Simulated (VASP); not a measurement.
Crystal: KMgF3.

```xyz
5
Lattice="3.9802 0.0000 0.0000 0.0000 3.9802 0.0000 0.0000 0.0000 3.9802" Properties=species:S:1:pos:R:3 pbc="T T T"
K     1.9901    1.9901    1.9901
Mg    0.0000    0.0000    0.0000
F     1.9901    0.0000    0.0000
F     0.0000    1.9901    0.0000
F     0.0000    0.0000    1.9901
```

Base run:

```yaml
Program: VASP 6.6.1
Functional: r2SCAN
Potentials_or_basis: VASP PAW PBE potentials, release 64 (K_sv, Mg, F)
Cutoff: 520 eV
k_mesh: 6 × 6 × 6
Occupations: gaussian, width 0.01 eV
Spin: no spin polarisation
```

Its results: band gap on the k mesh 8.28 eV (least direct gap 8.60 eV); pressure -0.6 GPa.

The run is repeated on the same cell with these changes: functional from r2SCAN to LDA; potentials or basis from VASP PAW PBE potentials, release 64 (K_sv, Mg, F) to VASP PAW LDA potentials, release 64 (K_sv, Mg, F). What comes out?

Band gap on the k mesh 6.99 eV (least direct gap 7.31 eV); pressure -5.0 GPa.

Caveats: the PAW data sets were made with another functional, which shifts forces and pressure a little (at least some runs); the cell stands under tension (at least some runs).

A k mesh can miss the band edges.

Wall time of the runs with 5 atoms in the input: LDA single point, 24 s; r2SCAN single point, 1.8 min. They ran on one MPI rank of Intel Xeon Platinum 8259CL (Skylake/Cascade Lake). Launch command: `mpirun -np 1 vasp_std > vasp.out`. This isn't a like-for-like benchmark. The hosts were shared, so the times are rough.
